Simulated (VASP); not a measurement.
Write the native input for VASP 6.6.1 that does the following.

| Quantity | Value |
| --- | --- |
| Task | single point |
| Functional | PBE |
| Potentials or basis | VASP PAW PBE potentials, release 64 (Sm_3, F), 4f in core |
| Cutoff | 600 eV |
| k mesh | 6 × 6 × 6 |
| Occupations | gaussian, width 0.1 eV |
| Spin | no spin polarisation |
| Dipole correction | no |
| Mended | yes |
| Further INCAR settings | ALGO = Normal; EDIFF = 1e-06; NBANDS = 16 |

The structure of SmF lies in POSCAR:

```
SmF
1.0
    3.3717909272      0.0000000000      0.0000000000
   -1.6858954636      2.9200565992      0.0000000000
    0.0000000000      0.0000000000      3.8818693063
Sm F
1 1
Direct
    0.6666666667      0.3333333333      0.5000000000
    0.0000000000      0.0000000000      0.0000000000
```

The cell was built from a structure type or drawn by symmetry, and may not be a known phase.

The input as run:

INCAR

```
PREC = Accurate ; ENCUT = 600
EDIFF = 1E-6 ; ISMEAR = 0
SIGMA = 0.1 ; LREAL = False
LASPH = True ; NELM = 200
ALGO = Normal ; ISIF = 2
LWAVE = False ; LCHARG = False
GGA = PE ; NBANDS = 16
GGA_COMPAT = False ; LMAXMIX = 6
```

KPOINTS

```
Automatic mesh
0
Gamma
  6 6 6
```

Potentials or basis: VASP PAW PBE potentials, release 64 (Sm_3, F), 4f in core.

Run with:

```console
$ cat potpaw_PBE.64/Sm_3/POTCAR potpaw_PBE.64/F/POTCAR > POTCAR
$ mpirun -np 1 vasp_std > vasp.out
```

It gave:

```
Pressure               : -0.1 GPa
Band gap on the k mesh : zero (bands 9 and 10 overlap by 1.82 eV)
```

Caveat: spin-orbit coupling is left out, which moves the levels of the heavy elements; the 4f electrons are frozen in the core, so they carry no moment and show no levels; the run has no spin polarisation.

It took 23 s on 1 thread of AMD EPYC 7R43 64-Core Processor (Zen 3), on a shared host, peak memory 0.14 GiB.
